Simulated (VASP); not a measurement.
Al3B2N:

```
Al B N
1.0
     2.73052   -4.16383    0.00000
     2.73052    4.16383    0.00000
     0.00000    0.00000    2.71795
Al B N
3 2 1
Direct
  0.00000 0.00000 0.00000
  0.50000 0.00000 0.50000
  0.00000 0.50000 0.50000
  0.21563 0.78437 0.00000
  0.78437 0.21563 0.00000
  0.50000 0.50000 0.00000
```

The cell was generated, and may not be a known phase.

| Quantity | Value |
| --- | --- |
| Program | VASP 6.6.1 |
| Task | relaxation of cell and atoms |
| Functional | PBE |
| Potentials or basis | VASP PAW PBE potentials, release 64 (Al, B, N) |
| Cutoff | 600 eV |
| k mesh | 4 × 4 × 6 |
| Occupations | gaussian, width 0.1 eV |
| Spin | no spin polarisation |

At the start: pressure 47.9 GPa; volume 10.30 Å³/atom.

Question: Where does the relaxation end?

Answer: Over 38 steps the energy falls by 1425.9 meV/atom and the volume is 12.62 Å³/atom (+22.5 %); space group Cmmm (No. 65, to 0.1 Å) before and after.

The path:
```
step  energy change (eV)  largest force (eV/Å)  pressure (GPa)  volume (Å³)
   1              0.0000                3.5801           47.89        61.80
   2             -2.3697                0.3509          -11.37        93.61
   3             -2.7952                0.8302           -1.79        81.94
   4             -3.0854                1.2912           -2.49        81.13
   5             -4.1005                3.4677           -3.59        78.05
   6             -6.2828                5.6857           23.24        68.84
   7             -5.5694                7.5275           -0.03        73.64
   8             -6.4130                8.1388           10.70        70.66
   9             -6.4034                7.6378           15.38        69.87
  10             -6.3530                7.3144           17.77        69.52
  11             -6.9796                5.3597           13.63        70.59
  12             -7.9699                1.0764            5.55        73.82
  13             -8.1061                0.4778            3.62        75.26
  14             -8.1213                1.2175            2.97        76.01
  15             -8.1700                0.3660            0.83        76.53
  16             -8.1862                0.4816           -1.29        77.11
  17             -8.1863                0.4322           -1.15        77.08
  18             -8.1966                0.3907           -1.09        76.98
  19             -8.2247                0.2764           -0.96        76.67
  20             -8.2594                0.0818           -0.42        76.03
  21             -8.3003                0.0786            1.62        74.59
  22             -8.1932                0.4234            7.26        71.14
  23             -8.3458                0.2965            3.09        73.60
  24             -8.3618                0.2873            2.95        73.65
  25             -8.3934                0.2251            2.60        73.80
  26             -8.3794                0.0336            1.95        73.99
  27             -8.3981                0.1695            2.20        73.91
  28             -8.3996                0.2051            2.42        73.86
  29             -8.4203                0.2430            2.06        74.14
  30             -8.4741                0.3489            1.08        74.97
  31             -8.5319                0.5411           -0.58        76.61
  32             -8.5353                0.5963           -1.04        77.14
  33             -8.5470                0.0605           -1.62        76.99
  34             -8.5478                0.1135           -1.81        76.93
  35             -8.5545                0.0043           -0.54        76.09
  36             -8.5549                0.0371           -0.19        75.86
  37             -8.5549                0.0404           -0.16        75.84
  38             -8.5552                0.0272           -0.12        75.72
```

Final structure:
```xyz
6
Lattice="3.4458 -3.5622 0.0000 3.4458 3.5622 0.0000 0.0000 0.0000 3.0845" Properties=species:S:1:pos:R:3 pbc="T T T"
Al    0.0000    0.0000    0.0000
Al    1.7229   -1.7811    1.5422
Al    1.7229    1.7811    1.5422
B     3.4458    1.3565    3.0845
B     3.4458   -1.3565    0.0000
N     3.4458    0.0000    0.0000
```

Caveat: the k points lie up to 0.34 Å⁻¹ apart in the final cell, too coarse for converged energies and pressures of a metal; the volume moved by over 15 % at a fixed basis, so the end points are rough.

Timing: the PBE cell relaxation behind this (6 atoms in its input) needed 5.8 min of wall time on one MPI rank of AMD EPYC 9R45 (Zen 5). The command was `mpirun -np 1 vasp_std > vasp.out`. The host was shared with other jobs, which can slow a run.
